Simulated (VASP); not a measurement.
# GaN (F-43m) in VASP: a series of runs, part 2 of 2

VASP 6.6.1. The steps go on from the part before.

### 3 Relaxation of cell and atoms, PBE+D3(BJ)

This run uses another cell than the first one, of 11.76 Å³/atom.

INCAR

```
SYSTEM = GaN
ALGO = Normal
EDIFF = 1E-7
EDIFFG = -0.005
ENCUT = 600
GGA = PE
GGA_COMPAT = .False.
IBRION = 2
ISIF = 3
ISMEAR = 0
IVDW = 12
LASPH = .True.
LCHARG = .False.
LREAL = .False.
LWAVE = .False.
NELM = 120
NELMIN = 4
NSW = 70
PREC = Accurate
SIGMA = 0.02
```

KPOINTS

```
k-points
0
Gamma
  10 10 10
  0 0 0
```

POSCAR

```
GaN
1.0
    0.0000000000      2.2742384940      2.2742384940
    2.2742384940      0.0000000000      2.2742384940
    2.2742384940      2.2742384940      0.0000000000
Ga N
1 1
Direct
    0.0000000000      0.0000000000      0.0000000000
    0.7500000000      0.7500000000      0.7500000000
```

Potentials or basis: VASP PAW PBE potentials, release 64 (Ga_d, N).

On the command line:

```
cat potpaw_PBE.64/Ga_d/POTCAR potpaw_PBE.64/N/POTCAR > POTCAR
mpirun -np 1 vasp_std > vasp.out
```

OUTCAR:

```text
SYSTEM = GaN
   EDIFF = 1E-7
   EDIFFG = -0.005
   ENCUT = 600
   GGA = PE
   IBRION = 2
   ISIF = 3
   ISMEAR = 0
   IVDW = 12
   LASPH = .True.
   LREAL = .False.
   NELM = 120
   NELMIN = 4
   NSW = 70
   PREC = Accurate
 IVDW          = 12

 ion  position               nearest neighbor table
   1  0.000  0.000  0.000-   2 1.97   2 1.97   2 1.97   2 1.97
   2  0.750  0.750  0.750-   1 1.97   1 1.97   1 1.97   1 1.97

  LATTYP: Found a face centered cubic cell.
 ALAT       =     4.5484769880

  Lattice vectors:

 A1 = (   0.0000000000,   2.2742384940,   2.2742384940)
 A2 = (   2.2742384940,   0.0000000000,   2.2742384940)
 A3 = (   2.2742384940,   2.2742384940,   0.0000000000)

Analysis of symmetry for initial positions (statically):
=====================================================================
 Subroutine PRICEL returns:
 Original cell was already a primitive cell.

 Routine SETGRP: Setting up the symmetry group for a
 face centered cubic supercell.

 Subroutine GETGRP returns: Found 24 space group operations
 (whereof 24 operations were pure point group operations)
 out of a pool of 48 trial point group operations.

The static configuration has the point symmetry T_d .

Analysis of symmetry for dynamics (positions and initial velocities):
=====================================================================
 Subroutine PRICEL returns:
 Original cell was already a primitive cell.

 Routine SETGRP: Setting up the symmetry group for a
 face centered cubic supercell.

 Subroutine GETGRP returns: Found 24 space group operations
 (whereof 24 operations were pure point group operations)
 out of a pool of 48 trial point group operations.

The dynamic configuration has the point symmetry T_d .

 Subroutine INISYM returns: Found 24 space group operations
 (whereof 24 operations are pure point group operations),
 and found     1 'primitive' translations

----------------------------------------------------------------------------------------

                                     Primitive cell

  volume of cell :      23.5255

  direct lattice vectors                    reciprocal lattice vectors
     0.000000000  2.274238494  2.274238494    -0.219853811  0.219853811  0.219853811
     2.274238494  0.000000000  2.274238494     0.219853811 -0.219853811  0.219853811
     2.274238494  2.274238494  0.000000000     0.219853811  0.219853811 -0.219853811
[... 106 lines left out ...]
  Fermi-wavevector in a.u.,A,eV,Ry     =   1.497337  2.829557 30.504523  2.242019
  Thomas-Fermi vector in A             =   2.609238
   LORBIT       =      0    0 simple, 1 ext, 2 COOP (PROOUT), +10 PAW based schemes
   GGA     = PE    functional components
   LHFCALC =     F    Hartree Fock is set to
   AEXX    =    0.0000 exact exchange contribution
   IVDW    =    12    specifies the selected vdW correction
   LEPSILON=     F    determine dielectric tensor
   LRPA    =     F    only Hartree local field effects (RPA)
 conjugate gradient relaxation of ions
 non-spin polarized calculation
 Gauss-broadening in eV      SIGMA  =   0.02
  energy-cutoff  :      600.00
  volume of cell :       23.53
 maximum number of plane-waves:       801
 NGX is ok and might be reduce to    28

--------------------------------------- Ionic step        1  -------------------------------------------

 number of electron      18.0000002 magnetization

 Free energy of the ion-electron system (eV)
  ---------------------------------------------------
  ext. energy  EPLUGINS =         0.00000000
  ---------------------------------------------------
  free energy    TOTEN  =       -12.15504165 eV

  energy without entropy =      -12.15504165  energy(sigma->0) =      -12.15504165

------------------------ aborting loop because EDIFF is reached ----------------------------------------

 Edisp (eV)   -0.49393

 E8    (eV) :    -0.2003
[... 231 lines left out ...]
--------------------------------------- Ionic step        7  -------------------------------------------

 number of electron      18.0000005 magnetization

 Free energy of the ion-electron system (eV)
  ---------------------------------------------------
  ext. energy  EPLUGINS =         0.00000000
  ---------------------------------------------------
  free energy    TOTEN  =       -12.14974157 eV

  energy without entropy =      -12.14974157  energy(sigma->0) =      -12.14974157

 E-fermi :   5.3210     XC(G=0): -11.6312

 val. band max:        5.2085987783   @ k =   0.0000   0.0000   0.0000
 cond. band min:       6.8899300807   @ k =   0.0000   0.0000   0.0000
 fundamental gap:      1.6813313025
 Fermi energy:         5.3209968628

 k-point     1 :       0.0000    0.0000    0.0000
  band No.  band energies     occupation
      1     -10.6686      2.00000
      2      -8.2281      2.00000
      3      -8.2281      2.00000
      4      -8.2281      2.00000
      5      -7.9151      2.00000
      6      -7.9151      2.00000
      7       5.2086      2.00000
      8       5.2086      2.00000
      9       5.2086      2.00000
     10       6.8899      0.00000
     11      15.4686      0.00000
     12      15.4686      0.00000
     13      15.4686      0.00000
[... 354 lines left out ...]
  band No.  band energies     occupation
      1      -9.7185      2.00000
      2      -8.0997      2.00000
      3      -8.0084      2.00000
      4      -8.0081      2.00000
      5      -7.8558      2.00000
      6      -6.9846      2.00000
      7       0.2030      2.00000
      8       2.7580      2.00000
      9       3.0782      2.00000
     10       9.6580      0.00000
     11      12.3074      0.00000
     12      15.9873      0.00000
     13      18.0097      0.00000

 [... further k-points ...]

------------------------ aborting loop because EDIFF is reached ----------------------------------------

 Edisp (eV)   -0.50469

 E8    (eV) :    -0.2047
[... 25 lines left out ...]
  FREE ENERGIE OF THE ION-ELECTRON SYSTEM (eV)
  ---------------------------------------------------
  free  energy   TOTEN  =       -12.6544341476 eV

  energy  without entropy=      -12.6544341476  energy(sigma->0) =      -12.65443415

 reached required accuracy - stopping structural energy minimisation
```

CONTCAR:

```text
GaN
   1.00000000000000
     0.0000000000000000    2.2585357868076223    2.2585357868076223
     2.2585357868076223    0.0000000000000000    2.2585357868076223
     2.2585357868076223    2.2585357868076223   -0.0000000000000000
  Ga              N
     1     1
Direct
     0.0000000000000000    0.0000000000000000    0.0000000000000000
     0.7500000000000000    0.7500000000000000    0.7500000000000000

  0.00000000E+00  0.00000000E+00  0.00000000E+00
  0.00000000E+00  0.00000000E+00  0.00000000E+00
```

It took 68 s on 1 thread of Intel Xeon (Emerald Rapids), shared host; peak memory 0.19 GiB.

What came out:

| Quantity | Value |
| --- | --- |
| Free energy | -12.6544 eV |
| Relaxed volume | 11.52 Å³/atom |
| Relaxed cell | a = 3.194 Å, b = 3.194 Å, c = 3.194 Å, α = 60.00°, β = 60.00°, γ = 60.00° |
| Space group after relaxing (to 0.1 Å) | F-43m (No. 216) |
| Energy gained by relaxing | 2.7 meV/atom |
| Ionic steps | 7 |
| Pressure after relaxing | 0.0 GPa |
| Band gap on the k mesh | 1.68 eV |
| Dispersion energy per atom | -0.252 eV |

The path:
```csv
step,energy change (eV),largest force (eV/Å),pressure (GPa),volume (Å³)
1,0.0000,0.0000,-3.55,23.53
2,-0.0016,0.0000,3.19,22.65
3,-0.0055,0.0000,-0.35,23.04
4,-0.0054,0.0000,0.37,23.00
5,-0.0055,0.0000,0.12,23.02
6,-0.0055,0.0000,-0.09,23.05
7,-0.0055,0.0000,0.01,23.04
```

Final structure:
```
Ga N
1.0
     0.00000    2.25854    2.25854
     2.25854    0.00000    2.25854
     2.25854    2.25854    0.00000
Ga N
1 1
Direct
  0.00000 0.00000 0.00000
  0.75000 0.75000 0.75000
```

Levels at points of the mesh, in eV from the valence-band top:
| k point | band 6 | band 7 | band 8 | band 9 | band 10 | band 11 | band 12 | band 13 |
| --- | --- | --- | --- | --- | --- | --- | --- | --- |
| (0.00, 0.00, 0.00) | -13.12 | 0.00 | 0.00 | 0.00 | 1.68 | 10.26 | 10.26 | 10.26 |
| (0.50, 0.00, 0.00) | -11.88 | -6.99 | -0.96 | -0.96 | 4.59 | 8.69 | 10.33 | 10.33 |
| (0.50, 0.50, 0.00) | -11.45 | -6.10 | -2.68 | -2.68 | 3.35 | 6.62 | 11.66 | 13.89 |
